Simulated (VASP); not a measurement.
Wanted: the native input for a VASP 6.6.1 run.

```
Task                   : single point
Functional             : PBE
Potentials or basis    : VASP PAW PBE potentials, release 64 (Se, Li_sv)
Cutoff                 : 750 eV
k mesh                 : 6 × 6 × 6
Occupations            : methfessel-paxton, width 0.418 eV
Spin                   : no spin polarisation
Dipole correction      : no
Further INCAR settings : ALGO = Normal; EDIFF = 1e-06; NBANDS = 13
```

The structure of Li2Se lies in POSCAR:

```
Li2Se
1.0
    0.0000000000      2.9935210614      2.9935210614
    2.9935210614      0.0000000000      2.9935210614
    2.9935210614      2.9935210614      0.0000000000
Se Li
1 2
Direct
    0.0000000000      0.0000000000      0.0000000000
    0.2500000000      0.2500000000      0.2500000000
    0.7500000000      0.7500000000      0.7500000000
```

These files were run (other wordings do the same):

INCAR

```
SYSTEM = Li2Se
PREC     = Accurate       ! precision mode
ENCUT    = 750            ! plane-wave cutoff, eV
EDIFF    = 1E-6           ! SCF threshold, eV
ISMEAR   = 1              ! smearing method
SIGMA    = 0.418          ! smearing width, eV
LREAL    = .FALSE.        ! projectors in reciprocal space
LASPH    = .TRUE.         ! aspherical terms in the spheres
NELM     = 120            ! most SCF steps
ALGO     = Normal         ! electronic algorithm
ISIF     = 2              ! what is computed and relaxed
LWAVE    = .FALSE.        ! write WAVECAR
LCHARG   = .FALSE.        ! write CHGCAR
GGA      = PE             ! functional
NBANDS   = 13             ! bands
GGA_COMPAT= .FALSE.
```

KPOINTS

```
regular mesh
0
G
  6 6 6
  0 0 0
```

Potentials or basis: VASP PAW PBE potentials, release 64 (Se, Li_sv).

Run with:

```sh
$ cat potpaw_PBE.64/Se/POTCAR potpaw_PBE.64/Li_sv/POTCAR > POTCAR
$ mpirun -np 1 vasp_std > vasp.out
```

It gave:

* Pressure: 0.2 GPa
* Band gap on the k mesh: 2.97 eV (least direct gap 3.42 eV)

Caveat: the structure was generated, so it needn't be the stable form of Li2Se.

Run time: 47 s on 1 thread of Intel Xeon 8259CL, with other jobs on the host, peak memory 0.24 GiB.
